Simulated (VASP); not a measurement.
# CsCl (Fm-3m) in VASP: settings compared, part 2 of 2

VASP 6.6.1.

## (3) Single point, PBE, collinear spin, zero start

The input, INCAR:

```
PREC = Accurate ; ENCUT = 500
EDIFF = 1E-6 ; ISMEAR = 0
SIGMA = 0.1 ; LREAL = F
LASPH = T ; NELM = 200
ALGO = Normal ; ISIF = 2
LWAVE = F ; LCHARG = F
ISPIN = 2 ; MAGMOM = 0 0
LORBIT = 11 ; GGA = PE
NBANDS = 19 ; GGA_COMPAT = F
```

The input, KPOINTS:

```
regular mesh
0
Gamma
  3 3 3
```

The input, POSCAR:

```
CsCl
1.0
    0.0000000000      3.5065508129      3.5065508129
    3.5065508129      0.0000000000      3.5065508129
    3.5065508129      3.5065508129      0.0000000000
Cs Cl
1 1
Direct
    0.0000000000      0.0000000000      0.0000000000
    0.5000000000      0.5000000000      0.5000000000
```

Potentials or basis: VASP PAW PBE potentials, release 64 (Cs_sv, Cl).

Launch:

```bash
cat potpaw_PBE.64/Cs_sv/POTCAR potpaw_PBE.64/Cl/POTCAR > POTCAR
mpirun -np 1 vasp_std > vasp.out
```

Run time: 9.9 s. Hardware: 1 thread of Intel Xeon 6975P-C (Granite Rapids), shared host; peak memory 0.22 GiB.

The run converged. Its results:

```yaml
Free_energy: -6.6330 eV
Pressure: 0.4 GPa
Band_gap_on_the_k_mesh: 4.92 eV, indirect (the least direct gap lies 0.5 meV higher)
Net_moment: 0.00 μB per cell
Valence_electrons_inside_the_program's_atomic_spheres: Cs 6.58; Cl 5.14
```

Levels at points of the mesh, in eV from the valence-band top:
Spin up:
```
           k point  band 5  band 6  band 7  band 8  band 9  band 10  band 11  band 12
(0.00, 0.00, 0.00)   -5.66    0.00    0.00    0.00    4.92     7.04     7.04     7.04
```
Spin down:
| k point | band 5 | band 6 | band 7 | band 8 | band 9 | band 10 | band 11 | band 12 |
| --- | --- | --- | --- | --- | --- | --- | --- | --- |
| (0.00, 0.00, 0.00) | -5.66 | 0.00 | 0.00 | 0.00 | 4.92 | 7.04 | 7.04 | 7.04 |

Caveat: the k points lie up to 0.52 Å⁻¹ apart; spin-orbit coupling is left out, which moves the levels of the heavy elements. A hybrid or GW would open this gap; PBE tends to underestimate it.

## (4) Single point, LDA, collinear spin, ferromagnetic start

The input, INCAR:

```
SYSTEM = CsCl
  PREC = Accurate
  ENCUT = 500
  EDIFF = 1E-6
  ISMEAR = 1
  SIGMA = 0.1
  LREAL = .FALSE.
  LASPH = .TRUE.
  NELM = 200
  ALGO = Normal
  ISIF = 2
  LWAVE = .FALSE.
  LCHARG = .TRUE.
  ISPIN = 2
  MAGMOM = 0.23 1.12
  LORBIT = 11
  NUPDOWN = 2.0
  LELF = .TRUE.
  LVHAR = .TRUE.
  ISYM = 0
  NBANDS = 19
  GGA_COMPAT = .FALSE.
```

The input, KPOINTS:

```
regular mesh
0
G
  4 2 1
  0 0 0
```

POSCAR is that of step 3.

Potentials or basis: VASP PAW LDA potentials, release 64 (Cs_sv, Cl).

Launch:

```bash
cat potpaw_LDA.64/Cs_sv/POTCAR potpaw_LDA.64/Cl/POTCAR > POTCAR
mpirun -np 1 vasp_std > vasp.out
```

OUTCAR:

```text
SYSTEM = CsCl
   PREC = Accurate
   ENCUT = 500
   EDIFF = 1E-6
   ISMEAR = 1
   LREAL = .FALSE.
   LASPH = .TRUE.
   NELM = 200
   ISIF = 2
   ISPIN = 2
   LORBIT = 11
   NUPDOWN = 2.0
   ISYM = 0

 ion  position               nearest neighbor table
   1  0.000  0.000  0.000-
   2  0.500  0.500  0.500-

IMPORTANT INFORMATION: All symmetrisations will be switched off!
NOSYMM: (Re-)initialisation of all symmetry stuff for point group C_1.

----------------------------------------------------------------------------------------

                                     Primitive cell

  volume of cell :      86.2324

[... 427 lines left out ...]
  energy-cutoff  :      500.00
  volume of cell :       86.23
      direct lattice vectors                 reciprocal lattice vectors
     0.000000000  3.506550813  3.506550813    -0.142590262  0.142590262  0.142590262
     3.506550813  0.000000000  3.506550813     0.142590262 -0.142590262  0.142590262
     3.506550813  3.506550813  0.000000000     0.142590262  0.142590262 -0.142590262

 POSITION                                       TOTAL-FORCE (eV/Angst)
 -----------------------------------------------------------------------------------
      0.00000      0.00000      0.00000        -0.000002     -0.000002      0.000000
      3.50655      3.50655      3.50655         0.000002      0.000002     -0.000000
 -----------------------------------------------------------------------------------
    total drift:                                0.000003      0.000003     -0.000000

  FREE ENERGIE OF THE ION-ELECTRON SYSTEM (eV)
  ---------------------------------------------------
  free  energy   TOTEN  =        -0.8820260747 eV

  energy  without entropy=       -0.8790152368  energy(sigma->0) =       -0.88102246

 total charge

# of ion       s       p       d       tot
------------------------------------------
    1        1.845   4.606   0.081   6.532
    2        1.633   3.253   0.000   4.886
--------------------------------------------------
tot          3.478   7.858   0.081  11.417

 magnetization (x)

# of ion       s       p       d       tot
------------------------------------------
    1        0.026   0.051   0.066   0.143
    2        0.025   0.708   0.000   0.733
--------------------------------------------------
tot          0.051   0.759   0.066   0.876
```

stdout:

```text
POSCAR found type information on POSCAR CsCl
 POSCAR found :  2 types and       2 ions
 scaLAPACK will be used
 LDA part: xc-table for (Slater(with rela. corr.)+CA(PZ))
 , standard interpolation
 -----------------------------------------------------------------------------
|                                                                             |
|           W    W    AA    RRRRR   N    N  II  N    N   GGGG   !!!           |
|           W    W   A  A   R    R  NN   N  II  NN   N  G    G  !!!           |
|           W    W  A    A  R    R  N N  N  II  N N  N  G       !!!           |
|           W WW W  AAAAAA  RRRRR   N  N N  II  N  N N  G  GGG   !            |
|           WW  WW  A    A  R   R   N   NN  II  N   NN  G    G                |
|           W    W  A    A  R    R  N    N  II  N    N   GGGG   !!!           |
|                                                                             |
|     Your reciprocal lattice and k-lattice belong to different lattice       |
|     classes:                                                                |
|                                                                             |
|        The reciprocal lattice is body-centered cubic,                       |
|        whereas your k-lattice is simple monoclinic.                         |
|                                                                             |
|     Results are often still useful ...                                      |
|                                                                             |
 -----------------------------------------------------------------------------

 POSCAR, INCAR and KPOINTS ok, starting setup
 FFT: planning ... GRIDC
 FFT: planning ... GRID_SOFT
 FFT: planning ... GRID
 WAVECAR not read
 entering main loop
```

It took 12 s on 1 thread of Intel Xeon 6975P-C (Granite Rapids), shared host; peak memory 0.18 GiB.

What came out:

- Free energy: -0.8820 eV
- Pressure: 1.3 GPa
- Net moment: 2.00 μB per cell
- Site moments: Cs +0.14; Cl +0.73 μB
- Valence electrons inside the program's atomic spheres: Cs 6.53; Cl 4.89

Stress tensor (GPa, compression positive):
```
 1.94  1.20 -0.50
 1.20  1.94  0.50
-0.50  0.50  0.08
```

Caveat: the k points lie up to 1.55 Å⁻¹ apart; spin-orbit coupling is left out, which moves the levels of the heavy elements; the total moment is fixed, so each spin has its own Fermi level.

## (5) Single point, PBE

This run uses another cell than the first one, of 41.35 Å³/atom, 0.959 times its volume.

The input, INCAR:

```
SYSTEM = CsCl
  ALGO = Normal
  EDIFF = 1E-6
  ENCUT = 500
  GGA = PE
  GGA_COMPAT = .False.
  ISIF = 2
  ISMEAR = 0
  ISYM = 0
  LASPH = .True.
  LCHARG = .False.
  LREAL = .False.
  LWAVE = .False.
  NBANDS = 15
  NELM = 120
  PREC = Accurate
  SIGMA = 0.1
```

The input, KPOINTS:

```
k-points
0
Gamma
  4 4 4
  0 0 0
```

The input, POSCAR:

```
CsCl
1.0
    0.0000000000      3.4579576674      3.4579576674
    3.4579576674      0.0000000000      3.4579576674
    3.4579576674      3.4579576674      0.0000000000
Cs Cl
1 1
Direct
    0.0000000000      0.0000000000      0.0000000000
    0.5000000000      0.5000000000      0.5000000000
```

Potentials or basis: VASP PAW PBE potentials, release 64 (Cs_sv, Cl).

Launch:

```bash
cat potpaw_PBE.64/Cs_sv/POTCAR potpaw_PBE.64/Cl/POTCAR > POTCAR
mpirun -np 1 vasp_std > vasp.out
```

It took 16 s on 1 thread of Intel Xeon 6975P-C (Granite Rapids), shared host; peak memory 0.22 GiB.

It converged, with:

```yaml
Free_energy: -6.6183 eV
Pressure: 1.0 GPa
Band_gap_on_the_k_mesh: 5.01 eV, indirect (least direct gap 5.06 eV)
```

Levels at points of the mesh, in eV from the valence-band top:
```csv
k point,band 4,band 5,band 6,band 7,band 8,band 9,band 10,band 11,band 12,band 13
"(0.00, 0.00, 0.00)",-5.60,-5.60,-0.04,-0.04,-0.04,5.01,7.04,7.04,7.04,7.98
"(0.50, 0.00, 0.00)",-5.61,-5.61,-0.71,-0.43,-0.43,7.04,7.93,8.82,8.82,10.74
"(0.00, 0.50, 0.00)",-5.61,-5.61,-0.71,-0.43,-0.43,7.04,7.93,8.82,8.82,10.74
"(0.00, 0.00, 0.50)",-5.61,-5.61,-0.71,-0.43,-0.43,7.04,7.93,8.82,8.82,10.74
"(0.50, 0.50, 0.50)",-5.61,-5.61,-0.71,-0.43,-0.43,7.04,7.93,8.82,8.82,10.74
"(0.50, 0.50, 0.00)",-5.79,-5.79,-0.01,-0.01,0.00,5.46,7.48,9.01,9.38,9.94
"(0.00, 0.50, 0.50)",-5.79,-5.79,-0.01,-0.01,0.00,5.46,7.48,9.01,9.38,9.94
"(0.50, 0.00, 0.50)",-5.79,-5.79,-0.01,-0.01,0.00,5.46,7.48,9.01,9.38,9.94
```

Caveat: spin-orbit coupling is left out, which moves the levels of the heavy elements. As with any semilocal functional, this PBE gap is likely too small.

## (6) Summary

| level | potentials or basis | spin | fixed moment (μB) | cell | k mesh | smearing | gap on the mesh (eV) | pressure (GPa) | moment (μB) |
| --- | --- | --- | --- | --- | --- | --- | --- | --- | --- |
| PBE | VASP PAW PBE potentials, release 64 (Cs_sv, Cl) | off | - | a = 4.959 Å, angles 60.0°, 2 atoms | 4 × 4 × 4 | tetrahedron | 4.91 | 0.4 | - |
| PBE | VASP PAW PBE potentials, release 64 (Cs_sv, Cl) | collinear, zero start | - | a = 4.959 Å, angles 60.0°, 2 atoms | 3 × 3 × 3 | gaussian 0.1 eV | 4.92 | 0.4 | 0.00 |
| LDA | VASP PAW LDA potentials, release 64 (Cs_sv, Cl) | collinear, ferromagnetic start | 2.0 | a = 4.959 Å, angles 60.0°, 2 atoms | 4 × 2 × 1 | methfessel-paxton 0.1 eV | - | 1.3 | 2.00 |
| PBE | VASP PAW PBE potentials, release 64 (Cs_sv, Cl) | off | - | a = 4.890 Å, angles 60.0°, 2 atoms | 4 × 4 × 4 | gaussian 0.1 eV | 5.01 | 1.0 | - |

Alike in all rows: task single point; cutoff (eV) 500.

Caveats: some runs use coarse meshes; spin-orbit coupling is left out, which moves the levels of the heavy elements; the total moment is fixed, so each spin has its own Fermi level (some runs).

Absolute energies hang on the potentials; compare differences alone.
